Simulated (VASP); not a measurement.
Write the native input for VASP 6.6.1 that does the following.

```
Task                   : single point
Functional             : PBE
Potentials or basis    : VASP PAW PBE potentials, release 64 (Li_sv, Rh_pv)
Cutoff                 : 520 eV
k mesh                 : 18 × 18 × 8
Occupations            : gaussian, width 0.1 eV
Spin                   : no spin polarisation
Dipole correction      : no
Further INCAR settings : ALGO = Fast; EDIFF = 1e-07; NBANDS = 18
```

The structure of Li2Rh lies in POSCAR:

```
Li2Rh
1.0
    2.7826952216      0.0000000295      0.0000000000
   -1.3913476364      2.4098847382      0.0000000000
    0.0000000000      0.0000000000      7.2459994757
Li Rh
2 1
Direct
    0.3333333333      0.6666666667      0.2873290634
    0.6666666667      0.3333333333      0.7126709366
    0.0000000000      0.0000000000      0.0000000000
```

One way to write it, as run:

INCAR

```
  PREC = Accurate
  ENCUT = 520
  EDIFF = 1E-7
  ISMEAR = 0
  SIGMA = 0.1
  LREAL = False
  LASPH = True
  NELM = 60
  ALGO = Fast
  ISIF = 2
  LWAVE = False
  LCHARG = True
  GGA = PE
  LELF = True
  LVHAR = True
  NBANDS = 18
```

KPOINTS

```
Automatic mesh
0
Gamma
  18 18 8
```

Potentials or basis: VASP PAW PBE potentials, release 64 (Li_sv, Rh_pv).

The run is started by

```console
$ cat potpaw_PBE.64/Li_sv/POTCAR potpaw_PBE.64/Rh_pv/POTCAR > POTCAR
$ mpirun -np 1 vasp_std > vasp.out
```

Results of the run:

```yaml
Band_gap_on_the_k_mesh: zero (an odd number of electrons rules out a gap without spin polarisation)
```

It took 11 min on 1 thread of Intel Xeon 8259CL, on a shared host, peak memory 0.34 GiB.
